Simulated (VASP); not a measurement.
A run of VASP 6.6.1 is set up as follows.

File INCAR:

```
  ALGO = Normal
  DIPOL = 0.5 0.5 0.500
  EDIFF = 1E-6
  ENCUT = 520
  GGA = PE
  GGA_COMPAT = F
  IDIPOL = 3
  ISIF = 2
  ISMEAR = 0
  IVDW = 12
  LASPH = T
  LCHARG = F
  LDIPOL = T
  LREAL = F
  LWAVE = F
  NBANDS = 29
  NELM = 120
  NELMDL = -8
  PREC = Accurate
  SIGMA = 0.05
```

The input KPOINTS:

```
k-points
0
Gamma
  9 9 1
```

File POSCAR:

```
BaCu
1.0
    4.4348778900      0.0000000000      0.0000000000
   -2.2174389400      3.8407169200      0.0000000000
    0.0000000000      0.0000000000     24.2566193895
Ba Cu
2 2
Direct
    0.6666666700      0.3333333400      0.4122586021
    0.6666666700      0.3333333400      0.5877413979
    0.3333333300      0.6666666600      0.5000000000
    0.0000000000      0.0000000000      0.5000000000
```

Potentials or basis: VASP PAW PBE potentials, release 64 (Ba_sv, Cu).

The run is started by

```sh
$ cat potpaw_PBE.64/Ba_sv/POTCAR potpaw_PBE.64/Cu/POTCAR > POTCAR
$ mpirun -np 1 vasp_std > vasp.out
```

Task: Estimate the largest force.

Result: 0.089 eV/Å.

Task: What does it give for the dispersion energy per atom?

Result: -0.224 eV.

Forces in eV/Å, atoms in the order of the input:
```
Ba   0.000  0.000  0.089
Ba   0.000  0.000 -0.089
Cu   0.000  0.000  0.000
Cu   0.000  0.000  0.000
```

The PBE+D3(BJ) single point behind this (4 atoms in its input) needed 9.9 min (wall time) on one MPI rank of Intel Xeon 8259CL. The host was shared, so the time is rough.
